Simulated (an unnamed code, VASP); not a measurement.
## Sc3As in VASP and in the unnamed code

```
Sc As
1.0
    -2.86720    2.86720    2.86720
     2.86720   -2.86720    2.86720
     2.86720    2.86720   -2.86720
Sc As
3 1
Direct
  0.00000 0.50000 0.50000
  0.50000 0.00000 0.50000
  0.50000 0.50000 0.00000
  0.00000 0.00000 0.00000
```

Change from the starting cell: species swapped into the Sb3Au type (Im-3m, No. 229).

Alike in both runs: functional PBE; k mesh 4 × 4 × 4; occupations gaussian, width 0.1 eV; no spin polarisation.

The unnamed code relaxed the structure, and its values are those at the end. VASP's run is a single point on that final structure, the one shown.

|  | VASP | unnamed code |
| --- | --- | --- |
| version | VASP 6.6.1 | unnamed code |
| potentials or method | VASP PAW PBE potentials, release 64 (Sc_sv, As) | scalar-relativistic, plane waves, PAW |
| plane-wave cutoff (eV) | 520 | 420 |
| valence electrons in the cell | 38 | 48 |

|  | VASP | unnamed code | unnamed code less VASP |
| --- | --- | --- | --- |
| gap on the k mesh at the Fermi level (eV) | none | none | - |
| pressure (GPa) | 0.3 | 0.2 | -0.09 |

A gap of «none» marks a metal or a gap that the smearing closes. The functional is the same, so the differences come from potentials, cutoffs and numerics. VASP's potentials hold 38 valence electrons a cell and the unnamed code's 48, so a difference there can come from the potentials and not from the codes.

The k mesh is coarse, so the values compare programs but aren't converged.

Time and hardware:

|  | VASP | unnamed code |
| --- | --- | --- |
| wall time | not given | 3.9 s |
| run on | 1 core | 1 thread |
| processor | virtual AMD Turin | Intel Xeon 6975P-C (Granite Rapids) |
| launch command | `mpirun -np 1 vasp_std > vasp.out` | `dft run input.yaml --threads 1 --pin off --max-ram 2560MiB --backend cpu --events-out ev --progress --plain --runs-dir out` |

Each run was timed once on a host shared with other jobs, which can slow it. The unnamed code's time covers its whole relaxation, of 4 steps. The unnamed code was a development build.
